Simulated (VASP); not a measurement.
# ZnO in VASP: notebook

The runs below take ZnO through single point, with PBE+D3(BJ).

Everything below comes from runs of VASP 6.6.1. Logs are shortened: lines on timing, memory, paths and dates and some standing lists are left out, and cuts for length are marked.

## (1) The cell of the first run

The cell holds a slab with vacuum, 2 atoms: a = 3.317 Å, b = 3.317 Å, c = 28.000 Å, α = 90.00°, β = 90.00°, γ = 120.00°.

## (2) Single point, PBE+D3(BJ)

INCAR reads:

```
  PREC = Accurate
  ENCUT = 520
  EDIFF = 1E-6
  ISMEAR = 0
  SIGMA = 0.02
  LREAL = False
  LASPH = True
  NELM = 120
  ALGO = Normal
  ISIF = 2
  LWAVE = False
  LCHARG = False
  LDIPOL = True
  IDIPOL = 3
  DIPOL = 0.5 0.5 0.500
  GGA = PE
  IVDW = 12
  NBANDS = 16
  GGA_COMPAT = False
  NELMDL = -8
```

KPOINTS reads:

```
regular mesh
0
Gamma
  9 9 1
```

POSCAR reads:

```
ZnO
1.0
    3.3170000000      0.0000000000      0.0000000000
   -1.6585000000      2.8726062643      0.0000000000
    0.0000000000      0.0000000000     28.0000000000
Zn O
1 1
Direct
    0.3333333333      0.6666666667      0.5127500000
    0.6666666667      0.3333333333      0.4872500000
```

Potentials or basis: VASP PAW PBE potentials, release 64 (Zn, O).

Command:

```console
cat potpaw_PBE.64/Zn/POTCAR potpaw_PBE.64/O/POTCAR > POTCAR
mpirun -np 1 vasp_std > vasp.out
```

OUTCAR:

```text
PREC = Accurate
   ENCUT = 520
   EDIFF = 1E-6
   ISMEAR = 0
   LREAL = False
   LASPH = True
   NELM = 120
   ISIF = 2
   GGA = PE
   IVDW = 12
   NELMDL = -8
 IVDW          = 12

 ion  position               nearest neighbor table
   1  0.333  0.667  0.513-   2 2.04   2 2.04   2 2.04
   2  0.667  0.333  0.487-   1 2.04   1 2.04   1 2.04

  LATTYP: Found a hexagonal cell.
 ALAT       =     3.3170000000
 C/A-ratio  =     8.4413626771

  Lattice vectors:

 A1 = (   3.3170000000,   0.0000000000,   0.0000000000)
 A2 = (  -1.6585000000,   2.8726062643,   0.0000000000)
 A3 = (   0.0000000000,   0.0000000000,  28.0000000000)

Analysis of symmetry for initial positions (statically):
=====================================================================
 Subroutine PRICEL returns:
 Original cell was already a primitive cell.

 Routine SETGRP: Setting up the symmetry group for a
 hexagonal supercell.

 Subroutine GETGRP returns: Found  6 space group operations
 (whereof  6 operations were pure point group operations)
 out of a pool of 24 trial point group operations.

The static configuration has the point symmetry C_3v.

Analysis of symmetry for dynamics (positions and initial velocities):
=====================================================================
 Subroutine PRICEL returns:
 Original cell was already a primitive cell.

 Routine SETGRP: Setting up the symmetry group for a
 hexagonal supercell.

 Subroutine GETGRP returns: Found  6 space group operations
 (whereof  6 operations were pure point group operations)
 out of a pool of 24 trial point group operations.

The dynamic configuration has the point symmetry C_3v.

 Subroutine INISYM returns: Found  6 space group operations
 (whereof  6 operations are pure point group operations),
 and found     1 'primitive' translations

----------------------------------------------------------------------------------------

                                     Primitive cell

  volume of cell :     266.7962

  direct lattice vectors                    reciprocal lattice vectors
     3.317000000  0.000000000  0.000000000     0.301477238  0.174057965  0.000000000
    -1.658500000  2.872606264  0.000000000     0.000000000  0.348115930  0.000000000
     0.000000000  0.000000000 28.000000000     0.000000000  0.000000000  0.035714286

  length of vectors
     3.317000000  3.317000000 28.000000000     0.348115930  0.348115930  0.035714286

  position of ions in fractional coordinates (direct lattice)
     0.333333333  0.666666667  0.512750000
     0.666666667  0.333333333  0.487250000

  ion indices of the primitive-cell ions
   primitive index   ion index
                 1           1
                 2           2

----------------------------------------------------------------------------------------

 KPOINTS: regular mesh

Automatic generation of k-mesh.
 Grid dimensions read from file:
 generate k-points for:    9    9    1

 Generating k-lattice:

  Cartesian coordinates                     Fractional coordinates (reciprocal lattice)
     0.033497471  0.019339774  0.000000000     0.111111111  0.000000000  0.000000000
     0.000000000  0.038679548  0.000000000     0.000000000  0.111111111  0.000000000
     0.000000000  0.000000000  0.035714286     0.000000000  0.000000000  1.000000000

  Length of vectors
     0.038679548  0.038679548  0.035714286

  Shift w.r.t. Gamma in fractional coordinates (k-lattice)
     0.000000000  0.000000000  0.000000000

 Subroutine IBZKPT returns following result:
 ===========================================

 Found     12 irreducible k-points:

 Following reciprocal coordinates:
            Coordinates               Weight
  0.000000  0.000000  0.000000      1.000000
  0.111111  0.000000  0.000000      6.000000
  0.222222  0.000000  0.000000      6.000000
  0.333333 -0.000000  0.000000      6.000000
  0.444444  0.000000  0.000000      6.000000
  0.111111  0.111111  0.000000      6.000000
  0.222222  0.111111  0.000000     12.000000
  0.333333  0.111111  0.000000     12.000000
  0.444444  0.111111  0.000000      6.000000
  0.222222  0.222222  0.000000      6.000000
  0.333333  0.222222  0.000000     12.000000
  0.333333  0.333333  0.000000      2.000000
   k-points           NKPTS =     12   k-points in BZ     NKDIM =     12   number of bands    NBANDS=     16
   number of dos      NEDOS =    301   number of ions     NIONS =      2
   total plane-waves  NPLWV = 164640
   dimension x,y,z NGX =    28 NGY =   28 NGZ =  210
   dimension x,y,z NGXF=    56 NGYF=   56 NGZF=  420
   ions per type =               1   1
   NGX,Y,Z   is equivalent  to a cutoff of  14.03, 14.03, 12.47 a.u.
   NGXF,Y,Z  is equivalent  to a cutoff of  28.07, 28.07, 24.94 a.u.
 SYSTEM =  unknown system
   PREC   = accura    normal or accurate (medium, high low for compatibility)
   ISTART =      0    job   : 0-new  1-cont  2-samecut
   ICHARG =      2    charge: 1-file 2-atom 10-const
   ISPIN  =      1    spin polarized calculation?
   LNONCOLLINEAR =      F non collinear calculations
   LSORBIT =      F    spin-orbit coupling
   LASPH  =      T    aspherical Exc in radial PAW
   ENCUT  =  520.0 eV  38.22 Ry    6.18 a.u.   6.17  6.17 52.06*2*pi/ulx,y,z
   NELM   =    120;   NELMIN=  2; NELMDL= -8     # of ELM steps
   EDIFF  = 0.1E-05   stopping-criterion for ELM
   LREAL  =      F    real-space projection
   EDIFFG = 0.1E-04   stopping-criterion for IOM
   NSW    =      0    number of steps for IOM
   IBRION =     -1    ionic relax: 0-MD 1-quasi-New 2-CG
   NFREE  =      0    steps in history (QN), initial steepest desc. (CG)
   ISIF   =      2    stress and relaxation
   ISYM   =      2    0-nonsym 1-usesym 2-fastsym
   POTIM  = 0.5000    time-step for ionic-motion
   TEBEG  =    0.0;   TEEND  =   0.0 temperature during run
   PSTRESS=    0.0 pullay stress
   NELECT =      18.0000    total number of electrons
   NUPDOWN=      -1.0000    fix difference up-down
   EMIN   =  10.00;   EMAX   =-10.00  energy-range for DOS
   EFERMI =   0.00;   METHOD = LEGACY
   ISMEAR =     0;   SIGMA  =   0.02  broadening in eV -4-tet -1-fermi 0-gaus
   EFERMI_NEDOS =   21; number of points for ismear=-14 and -15
   IALGO  =     38    algorithm
   IMIX   =      4    mixing-type and parameters
     AMIX     =   0.40;   BMIX     =  1.00
     AMIX_MAG =   1.60;   BMIX_MAG =  1.00
  volume/ion in A,a.u.               =     133.40       900.21
  Fermi-wavevector in a.u.,A,eV,Ry     =   0.666458  1.259422  6.043240  0.444166
  Thomas-Fermi vector in A             =   1.740765
   LORBIT       =      0    0 simple, 1 ext, 2 COOP (PROOUT), +10 PAW based schemes
   GGA     = PE    functional components
   LHFCALC =     F    Hartree Fock is set to
   AEXX    =    0.0000 exact exchange contribution
   IVDW    =    12    specifies the selected vdW correction
   LEPSILON=     F    determine dielectric tensor
   LRPA    =     F    only Hartree local field effects (RPA)
 non-spin polarized calculation
 Gauss-broadening in eV      SIGMA  =   0.02
  energy-cutoff  :      520.00
  volume of cell :      266.80
 maximum number of plane-waves:      7245
 NGX is ok and might be reduce to    28
   NGX = 13   NGY = 13   NGZ =105

 dipolmoment           0.000000      0.000000      0.000000 electrons x Angstroem

 number of electron      17.9999997 magnetization

 dipolmoment           0.000000      0.000000     -0.202408 electrons x Angstroem

 Free energy of the ion-electron system (eV)
  ---------------------------------------------------
  ext. energy  EPLUGINS =         0.00000000
  ---------------------------------------------------
  free energy    TOTEN  =        -7.57531970 eV

  energy without entropy =       -7.57531970  energy(sigma->0) =       -7.57531970

 E-fermi :  -5.0827     XC(G=0):  -1.5513

 val. band max:       -5.2355351801   @ k =   0.0000   0.0000   0.0000
 cond. band min:      -4.1396033410   @ k =   0.0000   0.0000   0.0000
 fundamental gap:      1.0959318391
 Fermi energy:        -5.0826537822

 k-point     1 :       0.0000    0.0000    0.0000
  band No.  band energies     occupation
      1     -21.6739      2.00000
      2     -10.6475      2.00000
      3     -10.6475      2.00000
      4     -10.3966      2.00000
      5     -10.0590      2.00000
      6     -10.0590      2.00000
[... 8 lines left out ...]
     15       1.8543      0.00000
     16       2.3861      0.00000

 k-point     2 :       0.1111    0.0000    0.0000
  band No.  band energies     occupation
      1     -21.6315      2.00000
      2     -10.6649      2.00000
      3     -10.6113      2.00000
      4     -10.3610      2.00000
      5     -10.0807      2.00000
      6     -10.0555      2.00000
[... 8 lines left out ...]
     15       2.0619      0.00000
     16       2.6147      0.00000

 k-point     3 :       0.2222    0.0000    0.0000
  band No.  band energies     occupation
      1     -21.5229      2.00000
      2     -10.6663      2.00000
      3     -10.5251      2.00000
      4     -10.2858      2.00000
      5     -10.1184      2.00000
      6     -10.0339      2.00000
[... 8 lines left out ...]
     15       2.6286      0.00000
     16       3.2965      0.00000

 k-point     4 :       0.3333   -0.0000    0.0000
  band No.  band energies     occupation
      1     -21.3966      2.00000
      2     -10.6165      2.00000
      3     -10.4461      2.00000
      4     -10.1902      2.00000
      5     -10.1106      2.00000
      6      -9.9746      2.00000
[... 8 lines left out ...]
     15       3.0567      0.00000
     16       3.8509      0.00000
[... 96 lines left out ...]
 k-point    10 :       0.2222    0.2222    0.0000
  band No.  band energies     occupation
      1     -21.3415      2.00000
      2     -10.5023      2.00000
      3     -10.4328      2.00000
      4     -10.2195      2.00000
      5     -10.0846      2.00000
      6      -9.9047      2.00000
[... 8 lines left out ...]
     15       3.4478      0.00000
     16       3.8954      0.00000

 k-point    11 :       0.3333    0.2222    0.0000
  band No.  band energies     occupation
      1     -21.2778      2.00000
      2     -10.5075      2.00000
      3     -10.3295      2.00000
      4     -10.1752      2.00000
      5     -10.0096      2.00000
      6      -9.7829      2.00000
[... 8 lines left out ...]
     15       4.1886      0.00000
     16       4.6684      0.00000

 k-point    12 :       0.3333    0.3333    0.0000
  band No.  band energies     occupation
      1     -21.2561      2.00000
      2     -10.5116      2.00000
      3     -10.2360      2.00000
      4     -10.2071      2.00000
      5      -9.9958      2.00000
      6      -9.6978      2.00000
[... 8 lines left out ...]
     15       4.7630      0.00000
     16       4.8668      0.00000

------------------------ aborting loop because EDIFF is reached ----------------------------------------

 vacuum level on the upper side and lower side of the slab       (xc-potential included)        -1.892         1.879

 Edisp (eV)   -0.15670

 E8    (eV) :    -0.0631

  FORCE on cell =-STRESS in cart. coord.  units (eV):
  Direction    XX          YY          ZZ          XY          YZ          ZX
  --------------------------------------------------------------------------------------
  -------------------------------------------------------------------------------------
  Total      -2.53010    -2.53010    -1.97727    -0.00000     0.00000    -0.00000
  in kB     -15.19385   -15.19385   -11.87397    -0.00000     0.00000    -0.00000
  external pressure =      -14.09 kB  Pullay stress =        0.00 kB

 VOLUME and BASIS-vectors are now :
 -----------------------------------------------------------------------------
  energy-cutoff  :      520.00
  volume of cell :      266.80
      direct lattice vectors                 reciprocal lattice vectors
     3.317000000  0.000000000  0.000000000     0.301477238  0.174057965  0.000000000
    -1.658500000  2.872606264  0.000000000     0.000000000  0.348115930  0.000000000
     0.000000000  0.000000000 28.000000000     0.000000000  0.000000000  0.035714286

 POSITION                                       TOTAL-FORCE (eV/Angst)
 -----------------------------------------------------------------------------------
     -0.00000      1.91507     14.35700         0.000000      0.000000     -2.759514
      1.65850      0.95754     13.64300        -0.000000      0.000000      2.759514
 -----------------------------------------------------------------------------------
    total drift:                                0.000002     -0.000001     -0.001676

  FREE ENERGIE OF THE ION-ELECTRON SYSTEM (eV)
  ---------------------------------------------------
  free  energy   TOTEN  =        -7.7320156332 eV

  energy  without entropy=       -7.7320156332  energy(sigma->0) =       -7.73201563

 vacuum level on the upper side and lower side of the slab        -1.336         2.505
```

It took 2.5 min on 1 thread of Intel Xeon 8481C, shared host; peak memory 0.39 GiB.

Results:

| Quantity | Value |
| --- | --- |
| Free energy | -7.7320 eV |
| Largest force | 2.760 eV/Å |
| Band gap on the k mesh | 1.10 eV |
| Dispersion energy per atom | -0.078 eV |

Forces on the atoms (eV/Å):
```
Zn   0.000  0.000 -2.760
O    0.000  0.000  2.760
```

## (3) Single point, PBE+D3(BJ)

This run uses another cell than the first one.

INCAR reads:

```
PREC = Accurate
ENCUT = 520
EDIFF = 1E-6
ISMEAR = 0
SIGMA = 0.02
LREAL = False
LASPH = True
NELM = 120
ALGO = Normal
ISIF = 2
LWAVE = False
LCHARG = False
LDIPOL = True
IDIPOL = 3
DIPOL = 0.5 0.5 0.500
GGA = PE
IVDW = 12
NBANDS = 16
GGA_COMPAT = False
NELMDL = -8
```

KPOINTS reads:

```
Automatic mesh
0
Gamma
  9 9 1
```

POSCAR reads:

```
ZnO
1.0
    3.2750000000      0.0000000000      0.0000000000
   -1.6375000000      2.8362331974      0.0000000000
    0.0000000000      0.0000000000     28.0000000000
Zn O
1 1
Direct
    0.3333333333      0.6666666667      0.5025535714
    0.6666666667      0.3333333333      0.4974464286
```

Potentials or basis: VASP PAW PBE potentials, release 64 (Zn, O).

Command:

```console
cat potpaw_PBE.64/Zn/POTCAR potpaw_PBE.64/O/POTCAR > POTCAR
mpirun -np 1 vasp_std > vasp.out
```

It took 79 s on 1 thread of Intel Xeon (Emerald Rapids), shared host; peak memory 0.36 GiB.

Results (log left out):

```yaml
Free_energy: -8.6136 eV
Largest_force: 0.397 eV/Å
Band_gap_on_the_k_mesh: 1.63 eV
Dispersion_energy_per_atom: -0.081 eV
```

Forces in eV/Å, atoms in the order of the input:
```
Zn   0.000  0.000 -0.397
O    0.000  0.000  0.397
```

Levels at points of the mesh, in eV from the valence-band top:
| k point | band 5 | band 6 | band 7 | band 8 | band 9 | band 10 | band 11 | band 12 | band 13 | band 14 |
| --- | --- | --- | --- | --- | --- | --- | --- | --- | --- | --- |
| (0.00, 0.00, 0.00) | -4.75 | -4.75 | -2.53 | 0.00 | 0.00 | 1.63 | 4.36 | 4.94 | 5.37 | 5.66 |

## (4) Single point, PBE+D3(BJ)

This run uses another cell than the first one.

INCAR reads:

```
  PREC = Accurate
  ENCUT = 520
  EDIFF = 1E-6
  ISMEAR = 0
  SIGMA = 0.02
  LREAL = False
  LASPH = True
  NELM = 120
  ALGO = Normal
  ISIF = 2
  LWAVE = False
  LCHARG = False
  LDIPOL = True
  IDIPOL = 3
  DIPOL = 0.5 0.5 0.500
  GGA = PE
  IVDW = 12
  NBANDS = 16
  GGA_COMPAT = False
  NELMDL = -8
```

KPOINTS reads:

```
regular mesh
0
Gamma
  9 9 1
```

POSCAR reads:

```
ZnO
1.0
    3.1070000000      0.0000000000      0.0000000000
   -1.5535000000      2.6907409295      0.0000000000
    0.0000000000      0.0000000000     28.0000000000
Zn O
1 1
Direct
    0.3333333333      0.6666666667      0.5076607143
    0.6666666667      0.3333333333      0.4923392857
```

Command:

```console
cat potpaw_PBE.64/Zn/POTCAR potpaw_PBE.64/O/POTCAR > POTCAR
mpirun -np 1 vasp_std > vasp.out
```

Run time: 1.9 min. Hardware: 1 thread of Intel Xeon 8481C, shared host; peak memory 0.35 GiB.

It converged, with:

```yaml
Free_energy: -8.2357 eV
Largest_force: 0.775 eV/Å
Band_gap_on_the_k_mesh: 1.21 eV
Dispersion_energy_per_atom: -0.090 eV
```

Forces in eV/Å, atoms in the order of the input:
```
Zn   0.000  0.000 -0.775
O    0.000  0.000  0.775
```

Levels at points of the mesh, in eV from the valence-band top:
```tsv
k point	band 7	band 8	band 9	band 10	band 11	band 12
(0.00, 0.00, 0.00)	-3.31	0.00	0.00	1.21	3.57	4.02
```

## (5) Single point, PBE+D3(BJ)

INCAR is that of step 4.

KPOINTS is that of step 4.

POSCAR reads:

```
ZnO
1.0
    3.3170000000      0.0000000000      0.0000000000
   -1.6585000000      2.8726062644      0.0000000000
    0.0000000000      0.0000000000     28.0000000000
Zn O
1 1
Direct
    0.3333333333      0.6666666667      0.5127500000
    0.6666666667      0.3333333333      0.4872500000
```

Command:

```console
cat potpaw_PBE.64/Zn/POTCAR potpaw_PBE.64/O/POTCAR > POTCAR
mpirun -np 1 vasp_std > vasp.out
```

It took 2.5 min on 1 thread of Intel Xeon 8481C, shared host; peak memory 0.39 GiB.

It converged, with:

```yaml
Free_energy: -7.7320 eV
Largest_force: 2.760 eV/Å
Band_gap_on_the_k_mesh: 1.10 eV
Dispersion_energy_per_atom: -0.078 eV
```

Forces in eV/Å, atoms in the order of the input:
```
Zn   0.000  0.000 -2.760
O    0.000  0.000  2.760
```

Levels at points of the mesh, in eV from the valence-band top:
```
           k point  band 6  band 7  band 8  band 9  band 10  band 11  band 12  band 13
(0.00, 0.00, 0.00)   -4.82   -2.61    0.00    0.00     1.10     3.71     4.20     5.09
```

## (6) Single point, PBE+D3(BJ)

This run uses another cell than the first one.

INCAR reads:

```
SYSTEM = ZnO
PREC = Accurate ; ENCUT = 520
EDIFF = 1E-6 ; ISMEAR = 0
SIGMA = 0.02 ; LREAL = .FALSE.
LASPH = .TRUE. ; NELM = 120
ALGO = Normal ; ISIF = 2
LWAVE = .FALSE. ; LCHARG = .FALSE.
LDIPOL = .TRUE. ; IDIPOL = 3
DIPOL = 0.5 0.5 0.500 ; GGA = PE
IVDW = 12 ; NBANDS = 16
GGA_COMPAT = .FALSE. ; NELMDL = -8
```

KPOINTS reads:

```
Automatic mesh
0
G
  9 9 1
  0 0 0
```

POSCAR reads:

```
ZnO
1.0
    3.2330000000      0.0000000000      0.0000000000
   -1.6165000000      2.7998601304      0.0000000000
    0.0000000000      0.0000000000     28.0000000000
Zn O
1 1
Direct
    0.3333333333      0.6666666667      0.5101964286
    0.6666666667      0.3333333333      0.4898035714
```

Potentials or basis: VASP PAW PBE potentials, release 64 (Zn, O).

Command:

```console
cat potpaw_PBE.64/Zn/POTCAR potpaw_PBE.64/O/POTCAR > POTCAR
mpirun -np 1 vasp_std > vasp.out
```

It took 81 s on 1 thread of Intel Xeon (Emerald Rapids), shared host; peak memory 0.36 GiB.

Results (log left out):

```yaml
Free_energy: -8.1497 eV
Largest_force: 1.905 eV/Å
Band_gap_on_the_k_mesh: 1.22 eV
Dispersion_energy_per_atom: -0.083 eV
```

Forces in eV/Å, atoms in the order of the input:
```
Zn   0.000  0.000 -1.905
O    0.000  0.000  1.905
```

Levels at points of the mesh, in eV from the valence-band top:
| k point | band 5 | band 6 | band 7 | band 8 | band 9 | band 10 | band 11 | band 12 | band 13 | band 14 |
| --- | --- | --- | --- | --- | --- | --- | --- | --- | --- | --- |
| (0.00, 0.00, 0.00) | -4.82 | -4.82 | -2.73 | 0.00 | 0.00 | 1.22 | 3.75 | 4.23 | 5.08 | 5.97 |

## (7) Overview

| cell | gap on the mesh (eV) | largest force (eV/Å) |
| --- | --- | --- |
| a = 3.317, b = 3.317, c = 28.000 Å, angles 90.0, 90.0, 120.0°, 2 atoms, atomic positions A | 1.10 | 2.76 |
| a = 3.275, b = 3.275, c = 28.000 Å, angles 90.0, 90.0, 120.0°, 2 atoms, atomic positions B | 1.63 | 0.40 |
| a = 3.107, b = 3.107, c = 28.000 Å, angles 90.0, 90.0, 120.0°, 2 atoms, atomic positions C | 1.21 | 0.77 |
| a = 3.233, b = 3.233, c = 28.000 Å, angles 90.0, 90.0, 120.0°, 2 atoms, atomic positions D | 1.22 | 1.90 |

Alike in all rows: task single point; level PBE+D3(BJ); potentials or basis VASP PAW PBE potentials, release 64 (Zn, O); no spin polarisation; k mesh 9 × 9 × 1; cutoff (eV) 520; smearing gaussian 0.02 eV.

Absolute energies hang on the potentials; compare differences alone.
